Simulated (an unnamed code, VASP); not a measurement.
**One calculation of GdO, two programs**

Contents of INCAR:

```
SYSTEM = GdO
  ALGO = Normal
  EDIFF = 1E-8
  ENCUT = 520
  GGA = PS
  ISIF = 2
  ISMEAR = -1
  ISPIN = 2
  LASPH = .TRUE.
  LCHARG = .FALSE.
  LEFG = .TRUE.
  LMAXMIX = 6
  LORBIT = 11
  LREAL = .FALSE.
  LWAVE = .FALSE.
  MAGMOM = 7 0
  NBANDS = 23
  NELM = 150
  PREC = Accurate
  SIGMA = 0.08
```

KPOINTS

```
k-points
0
G
  13 13 13
  0 0 0
```

Contents of POSCAR:

```
GdO
1.0
    0.0000000000      2.7228301322      2.7228301322
    2.7228301322      0.0000000000      2.7228301322
    2.7228301322      2.7228301322      0.0000000000
Gd O
1 1
Direct
    0.0000000000      0.0000000000      0.0000000000
    0.7500000000      0.7500000000      0.7500000000
```

Input for the unnamed code:

```yaml
crystal:
  lattice:
    - [0.0, 2.7228301322, 2.7228301322]
    - [2.7228301322, 0.0, 2.7228301322]
    - [2.7228301322, 2.7228301322, 0.0]
  atoms:
    - { symbol: Gd, position: [0.0, 0.0, 0.0], spin: 7.0 }
    - { symbol: O, position: [0.75, 0.75, 0.75] }
magnetization:
  spin_polarized: true
kpoints:
  mp_grid: { grid: [13, 13, 13] }
scf:
  occupations: { method: fermi_dirac, width: 0.08 }
hamiltonian:
  xc: pbesol
  pseudopotentials: { kind: paw }
output:
  forces: true
  stress: true
  eigenvalues: true
  efg: { contact_densities: true }
```

Change from the starting cell: volume scaled by 1.03, PAW files.

Alike in both runs: task electric field gradients; functional PBEsol; k mesh 13 × 13 × 13; occupations fermi-dirac, width 0.08 eV; collinear spin.

|  | VASP | unnamed code |
| --- | --- | --- |
| version | VASP 6.6.1 | unnamed code |
| potentials or method | VASP PAW PBE potentials, release 64 (Gd, O) | PAW with the unnamed code's default frozen-core files, scalar-relativistic |
| plane-wave cutoff (eV) | 520 | 420 |
| valence electrons in the cell | 24 | 24 |

|  | VASP | unnamed code | unnamed code less VASP |
| --- | --- | --- | --- |
| pressure (GPa) | -6.3 | -6.4 | -0.09 |
| net moment per atom (μB) | 3.74 | 3.73 | -0.007 |
| size of the moment on the site where the two differ most (μB) | 6.84 | 6.80 | -0.039 |

VASP's potentials were made for PBE, not for PBEsol. Site moments also hang on the region over which each program counts them.

Spin-orbit coupling is off throughout.

Run times:

|  | unnamed code | VASP |
| --- | --- | --- |
| wall time | 12 s | not given |
| run on | 1 thread | 1 core |
| processor | not recorded | Intel Xeon Platinum 8488C (Sapphire Rapids) |
| launch command | `dft run input.yaml --threads 1 --pin off --max-ram 3072MiB --backend cpu --events-out ev --progress --plain --runs-dir out` | `mpirun -np 1 vasp_std > vasp.out` |

Each time is that of a single run on a shared host, so it is rough. A time includes anything else that the run computed. The unnamed code was a development build.
